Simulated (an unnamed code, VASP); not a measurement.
Fe3Ge: VASP beside the unnamed code

Contents of INCAR:

```
SYSTEM = Fe3Ge
PREC = Accurate
ENCUT = 600
EDIFF = 1E-6
ISMEAR = 0
SIGMA = 0.1
LREAL = .False.
LASPH = .True.
NELM = 120
ALGO = Normal
ISIF = 2
LWAVE = .False.
LCHARG = .False.
GGA = PS
NBANDS = 27
GGA_COMPAT = .False.
```

KPOINTS

```
Automatic mesh
0
Gamma
  12 12 12
  0 0 0
```

The input POSCAR:

```
Fe3Ge
1.0
    3.6605005200      0.0000000000      0.0000000000
    0.0000000000      3.6605005200      0.0000000000
    0.0000000000      0.0000000000      3.6605005200
Fe Ge
3 1
Direct
    0.0000000000      0.5000000000      0.5000000000
    0.5000000000      0.5000000000      0.0000000000
    0.5000000000      0.0000000000      0.5000000000
    0.0000000000      0.0000000000      0.0000000000
```

Input for the unnamed code:

```yaml
crystal:
  lattice:
    - [3.66050052, 0.0, 0.0]
    - [0.0, 3.66050052, 0.0]
    - [0.0, 0.0, 3.66050052]
  atoms:
    - { symbol: Fe, position: [0.0, 0.5, 0.5] }
    - { symbol: Fe, position: [0.5, 0.5, 0.0] }
    - { symbol: Fe, position: [0.5, 0.0, 0.5] }
    - { symbol: Ge, position: [0.0, 0.0, 0.0] }
basis:
  ecutwfc: 420
kpoints:
  mp_grid: { grid: [12, 12, 12] }
hamiltonian:
  xc: pbesol
scf:
  occupations: { method: gaussian, width: 0.1 }
  lower_state_search: "off"
output:
  forces: true
  stress: true
  eigenvalues: true
```

Alike in both runs: task single point; functional PBEsol; k mesh 12 × 12 × 12; occupations gaussian, width 0.1 eV; no spin polarisation.

```csv
,VASP,unnamed code
version,VASP 6.6.1,unnamed code
potentials or method,"VASP PAW PBE potentials, release 64 (Fe, Ge_d)","scalar-relativistic, plane waves, PAW"
plane-wave cutoff (eV),600,420
valence electrons in the cell,38,62
```

The unnamed code gave:

| Property | Result |
| --- | --- |
| gap on the k mesh at the Fermi level (eV) | none |
| pressure (GPa) | -24.7 |

**Question.** Which values does VASP return?

**Answer.** gap on the k mesh at the Fermi level (eV): none; pressure (GPa): -24.5.

VASP's potentials were made for PBE, not for PBEsol. A gap of «none» marks a metal or a gap that the smearing closes. The functional is the same, so the differences come from potentials, cutoffs and numerics. VASP's potentials hold 38 valence electrons a cell and the unnamed code's 62, so a difference there can come from the potentials and not from the codes.

How long it took:

|  | VASP | unnamed code |
| --- | --- | --- |
| wall time | not given | 7.3 s |
| run on | 1 core | 1 thread |
| processor | virtual AMD Turin | Arm Neoverse V2 |
| launch command | `mpirun -np 1 vasp_std > vasp.out` | `dft run input.yaml --threads 1 --pin off --max-ram 2560MiB --backend cpu --events-out ev --progress --plain --runs-dir out` |

Each time is that of a single run on a shared host, so it is rough. A run may also have computed things that aren't shown. The unnamed code was a development build. These times show the scale of the cost.
